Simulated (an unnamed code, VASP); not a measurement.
## One calculation of SrIrO3, two programs

INCAR

```
SYSTEM = SrIrO3
PREC = Accurate ; ENCUT = 600
EDIFF = 1E-6 ; ISMEAR = -1
SIGMA = 0.05 ; LREAL = .False.
LASPH = .True. ; NELM = 120
ALGO = Normal ; ISIF = 2
LWAVE = .False. ; LCHARG = .True.
LELF = .True. ; LVHAR = .True.
NBANDS = 26 ; GGA_COMPAT = .False.
```

KPOINTS

```
Automatic mesh
0
Gamma
  6 6 6
  0 0 0
```

Contents of POSCAR:

```
SrIrO3
1.0
    3.9980480000      0.0000000000      0.0000000000
    0.0000000000      3.9980480000      0.0000000000
    0.0000000000      0.0000000000      3.9980480000
Sr Ir O
1 1 3
Direct
    0.0000000000      0.0000000000      0.0000000000
    0.5000000000      0.5000000000      0.5000000000
    0.5000000000      0.5000000000      0.0000000000
    0.5000000000      0.0000000000      0.5000000000
    0.0000000000      0.5250122060      0.5000000000
```

Input for the unnamed code:

```yaml
crystal:
  lattice:
    - [3.998048, 0.0, 0.0]
    - [0.0, 3.998048, 0.0]
    - [0.0, 0.0, 3.998048]
  atoms:
    - { symbol: Sr, position: [0.0, 0.0, 0.0] }
    - { symbol: Ir, position: [0.5, 0.5, 0.5] }
    - { symbol: O, position: [0.5, 0.5, 0.0] }
    - { symbol: O, position: [0.5, 0.0, 0.5] }
    - { symbol: O, position: [0.0, 0.5250122059565068, 0.5] }
basis:
  ecutwfc: 489.804952427784
kpoints:
  mp_grid:
    grid: [6, 6, 6]
hamiltonian:
  xc: lda
  pseudopotentials:
    kind: paw
scf:
  occupations:
    method: fermi_dirac
    width: 0.05
output:
  forces: true
```

Alike in both runs: task single point; functional LDA; k mesh 6 × 6 × 6; occupations fermi-dirac, width 0.05 eV; no spin polarisation.

```csv
,VASP,unnamed code
version,VASP 6.6.1,unnamed code
potentials or method,"VASP PAW LDA potentials, release 64 (Sr_sv, Ir, O), cutoff 600 eV","plane waves, PAW"
valence electrons in the cell,37,45
```

VASP gave:

```
rms of the force components (eV/Å) : 0.058
```

Q: Estimate the unnamed code's values.

A: rms of the force components (eV/Å): 0.051.

LDA's correlation is that of Perdew and Zunger in VASP and of Perdew and Wang (1992) in the unnamed code. Atom by atom the forces differ by 0.011 eV/Å (rms over components). VASP's potentials hold 37 valence electrons a cell and the unnamed code's 45, so a difference there can come from the potentials and not from the codes.

Spin-orbit coupling is off throughout.
